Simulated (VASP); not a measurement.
# Ga2SbAs (P3m1) in VASP: a series of runs

Runs on Ga2SbAs. Level: PBE. Tasks: single point.

Program: VASP 6.6.1. These are calculated values, not measurements. Logs are shortened: lines on timing, memory, paths and dates and some standing lists are left out, and cuts for length are marked.

### 1 The cell of the first run

It takes space group P3m1 (No. 156, trigonal). The conventional cell has a = 4.165 Å, b = 4.165 Å, c = 6.870 Å, α = 90.00°, β = 90.00°, γ = 120.00°. Within 3.3 Å of As (site symmetry 3m) lie 4 Ga at 2.46 to 2.52 Å. Within 3.4 Å of Sb (site symmetry 3m) lie 4 Ga at 2.60 to 2.66 Å. Ga (site symmetry 3m) has 1 As at 2.46 Å and 3 Sb at 2.60 Å within 3.3 Å. Ga (site symmetry 3m) has 3 As at 2.52 Å and 1 Sb at 2.66 Å within 3.3 Å.

### 2 Single point, PBE

File INCAR:

```
SYSTEM = Ga2SbAs
  PREC = Accurate
  ENCUT = 500
  EDIFF = 1E-6
  ISMEAR = -1
  SIGMA = 0.02
  LREAL = .False.
  LASPH = .True.
  NELM = 120
  ALGO = Normal
  ISIF = 2
  LWAVE = .False.
  LCHARG = .True.
  GGA = PE
  LELF = .True.
  LVHAR = .True.
  NBANDS = 26
  GGA_COMPAT = .False.
```

File KPOINTS:

```
Automatic mesh
0
Gamma
  6 6 4
  0 0 0
```

File POSCAR:

```
Ga2SbAs
1.0
    4.1654452396      0.0000000000      0.0000000000
   -2.0827226198      3.6073813955      0.0000000000
    0.0000000000      0.0000000000      6.8697822338
As Sb Ga
1 1 2
Direct
    0.6666666667      0.3333333333     -0.0006127987
    0.3333333333      0.6666666667      0.4985818675
    0.6666666667      0.3333333333      0.6406815921
    0.3333333333      0.6666666667      0.1113493391
```

Potentials or basis: VASP PAW PBE potentials, release 64 (As, Sb, Ga_d).

Launch:

```console
> cat potpaw_PBE.64/As/POTCAR potpaw_PBE.64/Sb/POTCAR potpaw_PBE.64/Ga_d/POTCAR > POTCAR
> mpirun -np 1 vasp_std > vasp.out
```

OUTCAR:

```text
SYSTEM = Ga2SbAs
   PREC = Accurate
   ENCUT = 500
   EDIFF = 1E-6
   ISMEAR = -1
   LREAL = .False.
   LASPH = .True.
   NELM = 120
   ISIF = 2
   GGA = PE

 ion  position               nearest neighbor table
   1  0.667  0.333  0.999-   3 2.46   4 2.52   4 2.52   4 2.52
   2  0.333  0.667  0.499-   3 2.60   3 2.60   3 2.60   4 2.66
   3  0.667  0.333  0.641-   1 2.46   2 2.60   2 2.60   2 2.60
   4  0.333  0.667  0.111-   1 2.52   1 2.52   1 2.52   2 2.66

  LATTYP: Found a hexagonal cell.
 ALAT       =     4.1654452396
 C/A-ratio  =     1.6492311959

  Lattice vectors:

 A1 = (   4.1654452396,   0.0000000000,   0.0000000000)
 A2 = (  -2.0827226198,   3.6073813955,   0.0000000000)
 A3 = (   0.0000000000,   0.0000000000,   6.8697822338)

Analysis of symmetry for initial positions (statically):
=====================================================================
 Subroutine PRICEL returns:
 Original cell was already a primitive cell.

 Routine SETGRP: Setting up the symmetry group for a
 hexagonal supercell.

 Subroutine GETGRP returns: Found  6 space group operations
 (whereof  6 operations were pure point group operations)
 out of a pool of 24 trial point group operations.

The static configuration has the point symmetry C_3v.

Analysis of symmetry for dynamics (positions and initial velocities):
=====================================================================
 Subroutine PRICEL returns:
 Original cell was already a primitive cell.

 Routine SETGRP: Setting up the symmetry group for a
 hexagonal supercell.

 Subroutine GETGRP returns: Found  6 space group operations
 (whereof  6 operations were pure point group operations)
 out of a pool of 24 trial point group operations.

The dynamic configuration has the point symmetry C_3v.

 Subroutine INISYM returns: Found  6 space group operations
 (whereof  6 operations are pure point group operations),
 and found     1 'primitive' translations

----------------------------------------------------------------------------------------

                                     Primitive cell

  volume of cell :     103.2277

  direct lattice vectors                    reciprocal lattice vectors
     4.165445240  0.000000000  0.000000000     0.240070375  0.138604696  0.000000000
    -2.082722620  3.607381396  0.000000000     0.000000000  0.277209391  0.000000000
     0.000000000  0.000000000  6.869782234     0.000000000  0.000000000  0.145565022

  length of vectors
     4.165445240  4.165445240  6.869782234     0.277209391  0.277209391  0.145565022

  position of ions in fractional coordinates (direct lattice)
     0.666666667  0.333333333  0.999387201
     0.333333333  0.666666667  0.498581868
     0.666666667  0.333333333  0.640681592
     0.333333333  0.666666667  0.111349339

  ion indices of the primitive-cell ions
   primitive index   ion index
                 1           1
                 2           2
                 3           3
                 4           4

----------------------------------------------------------------------------------------

 KPOINTS: Automatic mesh

Automatic generation of k-mesh.
 Grid dimensions read from file:
 generate k-points for:    6    6    4

 Generating k-lattice:

  Cartesian coordinates                     Fractional coordinates (reciprocal lattice)
     0.040011729  0.023100783  0.000000000     0.166666667  0.000000000  0.000000000
     0.000000000  0.046201565  0.000000000     0.000000000  0.166666667  0.000000000
     0.000000000  0.000000000  0.036391255     0.000000000  0.000000000  0.250000000

  Length of vectors
     0.046201565  0.046201565  0.036391255

  Shift w.r.t. Gamma in fractional coordinates (k-lattice)
     0.000000000  0.000000000  0.000000000

 Subroutine IBZKPT returns following result:
 ===========================================

 Found     24 irreducible k-points:

 Following reciprocal coordinates:
            Coordinates               Weight
  0.000000  0.000000  0.000000      1.000000
  0.166667  0.000000  0.000000      6.000000
  0.333333  0.000000  0.000000      6.000000
  0.500000  0.000000  0.000000      3.000000
  0.166667  0.166667  0.000000      6.000000
  0.333333  0.166667  0.000000     12.000000
[... 16 lines left out ...]
  0.333333  0.166667  0.500000     12.000000
  0.333333  0.333333  0.500000      2.000000
   k-points           NKPTS =     24   k-points in BZ     NKDIM =     24   number of bands    NBANDS=     26
   number of dos      NEDOS =    301   number of ions     NIONS =      4
   total plane-waves  NPLWV =  45000
   dimension x,y,z NGX =    30 NGY =   30 NGZ =   50
   dimension x,y,z NGXF=    60 NGYF=   60 NGZF=  100
   ions per type =               1   1   2
   NGX,Y,Z   is equivalent  to a cutoff of  11.97, 11.97, 12.10 a.u.
   NGXF,Y,Z  is equivalent  to a cutoff of  23.95, 23.95, 24.20 a.u.
 SYSTEM =  Ga2SbAs
   PREC   = accura    normal or accurate (medium, high low for compatibility)
[... 59 lines left out ...]
 fundamental gap:      0.1863715444
 Fermi energy:         4.6573426202

 k-point     1 :       0.0000    0.0000    0.0000
  band No.  band energies     occupation
      1     -10.7044      2.00000
      2     -10.6674      2.00000
      3     -10.6674      2.00000
      4     -10.6208      2.00000
      5     -10.6208      2.00000
      6     -10.4650      2.00000
[... 18 lines left out ...]
     25       9.3085      0.00000
     26      10.6864      0.00000

 k-point     2 :       0.1667    0.0000    0.0000
  band No.  band energies     occupation
      1     -10.7079      2.00000
      2     -10.6708      2.00000
      3     -10.6629      2.00000
      4     -10.6229      2.00000
      5     -10.6200      2.00000
      6     -10.4624      2.00000
[... 18 lines left out ...]
     25      10.2724      0.00000
     26      10.4006      0.00000

 k-point     3 :       0.3333    0.0000    0.0000
  band No.  band energies     occupation
      1     -10.7211      2.00000
      2     -10.6707      2.00000
      3     -10.6553      2.00000
      4     -10.6265      2.00000
      5     -10.6169      2.00000
      6     -10.4676      2.00000
[... 18 lines left out ...]
     25      11.1867      0.00000
     26      11.8221      0.00000

 k-point     4 :       0.5000    0.0000    0.0000
  band No.  band energies     occupation
      1     -10.7290      2.00000
      2     -10.6692      2.00000
      3     -10.6523      2.00000
      4     -10.6282      2.00000
      5     -10.6144      2.00000
      6     -10.4733      2.00000
[... 18 lines left out ...]
     25      11.8152      0.00000
     26      12.3566      0.00000

 k-point     5 :       0.1667    0.1667    0.0000
  band No.  band energies     occupation
      1     -10.7161      2.00000
      2     -10.6722      2.00000
      3     -10.6572      2.00000
      4     -10.6250      2.00000
      5     -10.6187      2.00000
      6     -10.4639      2.00000
[... 18 lines left out ...]
     25      10.1779      0.00000
     26      11.6522      0.00000

 k-point     6 :       0.3333    0.1667    0.0000
  band No.  band energies     occupation
      1     -10.7258      2.00000
      2     -10.6704      2.00000
      3     -10.6538      2.00000
      4     -10.6263      2.00000
      5     -10.6170      2.00000
      6     -10.4702      2.00000
[... 427 lines left out ...]
 k-point    21 :       0.5000    0.0000    0.5000
  band No.  band energies     occupation
      1     -10.7287      2.00000
      2     -10.6681      2.00000
      3     -10.6520      2.00000
      4     -10.6287      2.00000
      5     -10.6143      2.00000
      6     -10.4745      2.00000
[... 18 lines left out ...]
     25      11.6665      0.00000
     26      12.0227      0.00000

 k-point    22 :       0.1667    0.1667    0.5000
  band No.  band energies     occupation
      1     -10.7158      2.00000
      2     -10.6710      2.00000
      3     -10.6570      2.00000
      4     -10.6253      2.00000
      5     -10.6187      2.00000
      6     -10.4661      2.00000
[... 18 lines left out ...]
     25      10.1877      0.00000
     26      10.3878      0.00000

 k-point    23 :       0.3333    0.1667    0.5000
  band No.  band energies     occupation
      1     -10.7255      2.00000
      2     -10.6693      2.00000
      3     -10.6534      2.00000
      4     -10.6267      2.00000
      5     -10.6169      2.00000
      6     -10.4714      2.00000
[... 18 lines left out ...]
     25      10.8495      0.00000
     26      11.6552      0.00000

 k-point    24 :       0.3333    0.3333    0.5000
  band No.  band energies     occupation
      1     -10.7261      2.00000
      2     -10.6694      2.00000
      3     -10.6538      2.00000
      4     -10.6240      2.00000
      5     -10.6199      2.00000
      6     -10.4709      2.00000
[... 18 lines left out ...]
     25      11.0817      0.00000
     26      11.5168      0.00000

------------------------ aborting loop because EDIFF is reached ----------------------------------------

  FORCE on cell =-STRESS in cart. coord.  units (eV):
  Direction    XX          YY          ZZ          XY          YZ          ZX
  --------------------------------------------------------------------------------------
  -------------------------------------------------------------------------------------
  Total        1.5391424      1.5391424      1.4875622      0.0000000      0.0000000      0.0000000
  in kB       23.8887219     23.8887219     23.0881565      0.0000000      0.0000000      0.0000000
  external PRESSURE =      23.6218668 kB  Pullay stress =       0.0000000 kB

 VOLUME and BASIS-vectors are now :
 -----------------------------------------------------------------------------
  energy-cutoff  :      500.00
  volume of cell :      103.23
      direct lattice vectors                 reciprocal lattice vectors
     4.165445240  0.000000000  0.000000000     0.240070375  0.138604696  0.000000000
    -2.082722620  3.607381396  0.000000000     0.000000000  0.277209391  0.000000000
     0.000000000  0.000000000  6.869782234     0.000000000  0.000000000  0.145565022

 POSITION                                       TOTAL-FORCE (eV/Angst)
 -----------------------------------------------------------------------------------
      2.08272      1.20246      6.86557         0.000000     -0.000000      0.066387
     -0.00000      2.40492      3.42515         0.000000     -0.000000     -0.057659
      2.08272      1.20246      4.40134        -0.000000      0.000000      0.020505
     -0.00000      2.40492      0.76495        -0.000000     -0.000000     -0.029233
 -----------------------------------------------------------------------------------
    total drift:                               -0.000001     -0.000001      0.000506

  FREE ENERGIE OF THE ION-ELECTRON SYSTEM (eV)
  ---------------------------------------------------
  free  energy   TOTEN  =       -15.4097222354 eV

  energy  without entropy=      -15.4091047790  energy(sigma->0) =      -15.40941351
```

Run time: 71 s. Hardware: 1 thread of Intel Xeon 8481C, shared host; peak memory 0.23 GiB.

Results:

* Free energy: -15.4097 eV
* Pressure: 2.4 GPa
* Largest force: 0.066 eV/Å
* Band gap on the k mesh: zero (bands 18 and 19 overlap by 0.01 eV)

Forces on the atoms (eV/Å):
```
As   0.000  0.000  0.066
Sb   0.000  0.000 -0.058
Ga   0.000  0.000  0.021
Ga   0.000  0.000 -0.029
```

Stress tensor (GPa, compression positive):
```
2.39 0.00 0.00
0.00 2.39 0.00
0.00 0.00 2.31
```

Caveat: semilocal functionals underestimate gaps, and a narrow one can read as zero; spin-orbit coupling is left out, which moves the levels of the heavy elements.

### 3 Single point, PBE

File INCAR:

```
SYSTEM = Ga2SbAs
  PREC = Accurate
  ENCUT = 500
  EDIFF = 1E-6
  ISMEAR = 1
  SIGMA = 0.001
  LREAL = .FALSE.
  LASPH = .TRUE.
  NELM = 120
  ALGO = Normal
  ISIF = 2
  LWAVE = .FALSE.
  LCHARG = .TRUE.
  GGA = PE
  LELF = .TRUE.
  LVHAR = .TRUE.
  NBANDS = 26
  GGA_COMPAT = .FALSE.
```

File KPOINTS:

```
Automatic mesh
0
G
  6 6 4
  0 0 0
```

POSCAR is that of step 2.

Potentials or basis: VASP PAW PBE potentials, release 64 (As, Sb, Ga_d).

Launch:

```console
> cat potpaw_PBE.64/As/POTCAR potpaw_PBE.64/Sb/POTCAR potpaw_PBE.64/Ga_d/POTCAR > POTCAR
> mpirun -np 1 vasp_std > vasp.out
```

Run time: 64 s. Hardware: 1 thread of Intel Xeon (Emerald Rapids), shared host; peak memory 0.24 GiB.

It converged, with:

```
Free energy            : -15.4092 eV
Pressure               : 2.4 GPa
Largest force          : 0.076 eV/Å
Band gap on the k mesh : zero (filled and empty bands overlap)
```

Forces in eV/Å, atoms in the order of the input:
```
As   0.000  0.000  0.076
Sb   0.000  0.000 -0.066
Ga   0.000  0.000  0.034
Ga   0.000  0.000 -0.044
```

Stress tensor (GPa, compression positive):
```
2.42 0.00 0.00
0.00 2.42 0.00
0.00 0.00 2.30
```

Levels at points of the mesh, in eV from the Fermi level:
```csv
k point,band 16,band 17,band 18,band 19,band 20,band 21
"(0.00, 0.00, 0.00)",-0.71,-0.46,0.00,0.00,0.85,2.75
"(0.50, 0.00, 0.00)",-2.94,-2.59,-1.33,0.74,1.77,3.30
"(0.00, 0.00, 0.50)",-1.41,-0.41,-0.41,0.18,1.57,3.50
"(0.50, 0.00, 0.50)",-2.59,-2.22,-1.91,0.59,0.91,2.25
```

Caveat: semilocal functionals underestimate gaps, and a narrow one can read as zero; spin-orbit coupling is left out, which moves the levels of the heavy elements.

### 4 Single point, PBE

File INCAR:

```
SYSTEM = Ga2SbAs
PREC = Accurate
ENCUT = 500
EDIFF = 1E-6
ISMEAR = 0
SIGMA = 0.2
LREAL = .FALSE.
LASPH = .TRUE.
NELM = 120
ALGO = Normal
ISIF = 2
LWAVE = .FALSE.
LCHARG = .TRUE.
GGA = PE
LELF = .TRUE.
LVHAR = .TRUE.
NBANDS = 26
GGA_COMPAT = .FALSE.
```

File KPOINTS:

```
regular mesh
0
G
  6 6 4
  0 0 0
```

POSCAR is that of step 3.

Launch:

```console
> cat potpaw_PBE.64/As/POTCAR potpaw_PBE.64/Sb/POTCAR potpaw_PBE.64/Ga_d/POTCAR > POTCAR
> mpirun -np 1 vasp_std > vasp.out
```

Run time: 37 s. Hardware: 1 thread of Intel Xeon 8481C, shared host; peak memory 0.24 GiB.

Results (log left out):

```
Free energy            : -15.4124 eV
Pressure               : 2.4 GPa
Largest force          : 0.075 eV/Å
Band gap on the k mesh : zero (filled and empty bands overlap)
```

Forces on the atoms (eV/Å):
```
As   0.000  0.000  0.075
Sb   0.000  0.000 -0.062
Ga   0.000  0.000  0.029
Ga   0.000  0.000 -0.041
```

Stress tensor (GPa, compression positive):
```
2.41 0.00 0.00
0.00 2.41 0.00
0.00 0.00 2.33
```

Levels at points of the mesh, in eV from the Fermi level:
```tsv
k point	band 15	band 16	band 17	band 18	band 19	band 20	band 21	band 22
(0.00, 0.00, 0.00)	-1.59	-0.67	-0.41	0.05	0.05	0.89	2.79	2.79
(0.50, 0.00, 0.00)	-4.16	-2.90	-2.55	-1.29	0.78	1.81	3.35	3.89
(0.00, 0.00, 0.50)	-1.37	-1.37	-0.37	-0.37	0.22	1.62	3.54	3.54
(0.50, 0.00, 0.50)	-2.56	-2.54	-2.18	-1.87	0.63	0.96	2.29	2.52
```

Caveat: semilocal functionals underestimate gaps, and a narrow one can read as zero; spin-orbit coupling is left out, which moves the levels of the heavy elements.

### 5 Single point, PBE

File INCAR:

```
SYSTEM = Ga2SbAs
PREC     = Accurate       ! precision mode
ENCUT    = 500            ! plane-wave cutoff, eV
EDIFF    = 1E-6           ! SCF threshold, eV
ISMEAR   = 1              ! smearing method
SIGMA    = 0.05           ! smearing width, eV
LREAL    = .FALSE.        ! projectors in reciprocal space
LASPH    = .TRUE.         ! aspherical terms in the spheres
NELM     = 120            ! most SCF steps
ALGO     = Normal         ! electronic algorithm
ISIF     = 2              ! what is computed and relaxed
LWAVE    = .FALSE.        ! write WAVECAR
LCHARG   = .FALSE.        ! write CHGCAR
GGA      = PE             ! functional
NBANDS   = 26             ! bands
GGA_COMPAT= .FALSE.
```

File KPOINTS:

```
Automatic mesh
0
G
  6 6 4
  0 0 0
```

POSCAR is that of step 4.

Launch:

```console
> cat potpaw_PBE.64/As/POTCAR potpaw_PBE.64/Sb/POTCAR potpaw_PBE.64/Ga_d/POTCAR > POTCAR
> mpirun -np 1 vasp_std > vasp.out
```

Run time: 55 s. Hardware: 1 thread of Intel Xeon 8481C, shared host; peak memory 0.24 GiB.

It converged, with:

| Item | Value |
| --- | --- |
| Free energy | -15.4094 eV |
| Pressure | 2.4 GPa |
| Largest force | 0.068 eV/Å |
| Band gap on the k mesh | zero (bands 18 and 19 overlap by 0.01 eV) |

Forces on the atoms (eV/Å):
```
As   0.000  0.000  0.068
Sb   0.000  0.000 -0.059
Ga   0.000  0.000  0.022
Ga   0.000  0.000 -0.031
```

Stress tensor (GPa, compression positive):
```
2.39 0.00 0.00
0.00 2.39 0.00
0.00 0.00 2.31
```

Levels at points of the mesh, in eV from the Fermi level:
```csv
k point,band 14,band 15,band 16,band 17,band 18,band 19,band 20,band 21,band 22,band 23
"(0.00, 0.00, 0.00)",-1.61,-1.61,-0.70,-0.44,0.02,0.02,0.87,2.76,2.76,3.20
"(0.50, 0.00, 0.00)",-5.94,-4.18,-2.93,-2.58,-1.31,0.76,1.79,3.32,3.86,4.67
"(0.00, 0.00, 0.50)",-4.31,-1.40,-1.40,-0.39,-0.39,0.19,1.59,3.51,3.51,3.71
"(0.50, 0.00, 0.50)",-6.71,-2.59,-2.57,-2.21,-1.89,0.60,0.93,2.26,2.50,5.91
```

Caveat: semilocal functionals underestimate gaps, and a narrow one can read as zero; spin-orbit coupling is left out, which moves the levels of the heavy elements.

### 6 Single point, PBE

File INCAR:

```
ALGO = Normal
EDIFF = 1E-6
ENCUT = 520
GGA = PE
ISIF = 2
ISMEAR = -1
LASPH = T
LCHARG = F
LREAL = F
LWAVE = F
NBANDS = 26
NELM = 100
PREC = Accurate
SIGMA = 0.02
```

File KPOINTS:

```
k-points
0
Gamma
  6 6 4
```

POSCAR is that of step 5.

Potentials or basis: VASP PAW PBE potentials, release 64 (As, Sb, Ga_d).

Launch:

```console
> cat potpaw_PBE.64/As/POTCAR potpaw_PBE.64/Sb/POTCAR potpaw_PBE.64/Ga_d/POTCAR > POTCAR
> mpirun -np 1 vasp_std > vasp.out
```

Wall time 67 s (1 thread of Intel Xeon 6975P-C (Granite Rapids), shared host); peak memory 0.25 GiB.

The run converged. Its results:

| Property | Result |
| --- | --- |
| Free energy | -15.4099 eV |
| Pressure | 2.4 GPa |
| Largest force | 0.067 eV/Å |
| Band gap on the k mesh | zero (bands 18 and 19 overlap by 0.01 eV) |

Forces in eV/Å, atoms in the order of the input:
```
As   0.000  0.000  0.067
Sb   0.000  0.000 -0.057
Ga   0.000  0.000  0.020
Ga   0.000  0.000 -0.029
```

Stress tensor (GPa, compression positive):
```
2.39 0.00 0.00
0.00 2.39 0.00
0.00 0.00 2.32
```

Levels at points of the mesh, in eV from the Fermi level:
| k point | band 16 | band 17 | band 18 | band 19 | band 20 | band 21 |
| --- | --- | --- | --- | --- | --- | --- |
| (0.00, 0.00, 0.00) | -0.70 | -0.43 | 0.03 | 0.03 | 0.88 | 2.77 |
| (0.50, 0.00, 0.00) | -2.92 | -2.57 | -1.30 | 0.76 | 1.79 | 3.33 |
| (0.00, 0.00, 0.50) | -1.40 | -0.38 | -0.38 | 0.19 | 1.60 | 3.52 |
| (0.50, 0.00, 0.50) | -2.57 | -2.20 | -1.89 | 0.61 | 0.94 | 2.27 |

Caveat: semilocal functionals underestimate gaps, and a narrow one can read as zero; spin-orbit coupling is left out, which moves the levels of the heavy elements.

### 7 Summary

| cutoff (eV) | smearing | gap on the mesh (eV) | pressure (GPa) | largest force (eV/Å) |
| --- | --- | --- | --- | --- |
| 500 | fermi-dirac 0.02 eV | none | 2.4 | 0.07 |
| 500 | methfessel-paxton 0.001 eV | none | 2.4 | 0.08 |
| 500 | gaussian 0.2 eV | none | 2.4 | 0.07 |
| 500 | methfessel-paxton 0.05 eV | none | 2.4 | 0.07 |
| 520 | fermi-dirac 0.02 eV | none | 2.4 | 0.07 |

Alike in all rows: task single point; level PBE; potentials or basis VASP PAW PBE potentials, release 64 (As, Sb, Ga_d); no spin polarisation; cell as given; k mesh 6 × 6 × 4.

Caveats: semilocal functionals underestimate gaps, and a narrow one can read as zero; spin-orbit coupling is left out, which moves the levels of the heavy elements.

Absolute energies hang on the potentials; compare differences alone.

The gap in the log of VASP goes by the Fermi energy; the results here count the filled bands.